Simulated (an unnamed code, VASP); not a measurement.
Two plane-wave programs on PIr

```
Ir P
1.0
     0.00000    2.62584    2.62584
     2.62584    0.00000    2.62584
     2.62584    2.62584    0.00000
Ir P
1 1
Cartesian
  0.0800 0.0000 0.0000
  1.3129 1.3129 1.3129
```

Alike in both runs: task single point; functional PBE; k mesh 12 × 12 × 12; occupations gaussian, width 0.05 eV; no spin polarisation.

|  | VASP | unnamed code |
| --- | --- | --- |
| version | VASP 6.6.1 | unnamed code |
| potentials or method | VASP PAW PBE potentials, release 64 (Ir, P), cutoff 520 eV | scalar-relativistic, plane waves, PAW |
| valence electrons in the cell | 14 | 22 |

```tsv
	VASP	unnamed code	unnamed code less VASP
gap on the k mesh at the Fermi level (eV)	none	none	-
pressure (GPa)	1.0	0.6	-0.48
traceless stress, the component that is largest in VASP (GPa)	5.21	4.98	-0.235
rms of the force components (eV/Å)	0.750	0.729	-0.0209
```

Atom by atom the forces differ by 0.021 eV/Å (rms over components). A gap of «none» marks a metal or a gap that the smearing closes. VASP's potentials hold 14 valence electrons a cell and the unnamed code's 22, so a difference there can come from the potentials and not from the codes.

Spin-orbit coupling is off throughout.

Cost of the runs:

- unnamed code: 5.4 s of wall time on 2 threads of an Arm Neoverse V2, started by `dft run input.yaml --threads 2 --pin off --max-ram 2662MiB --backend cpu --events-out ev --progress --plain --runs-dir out`.

Each time is that of a single run on a shared host, so it is rough. A run may also have computed things that aren't shown. The unnamed code was a development build.
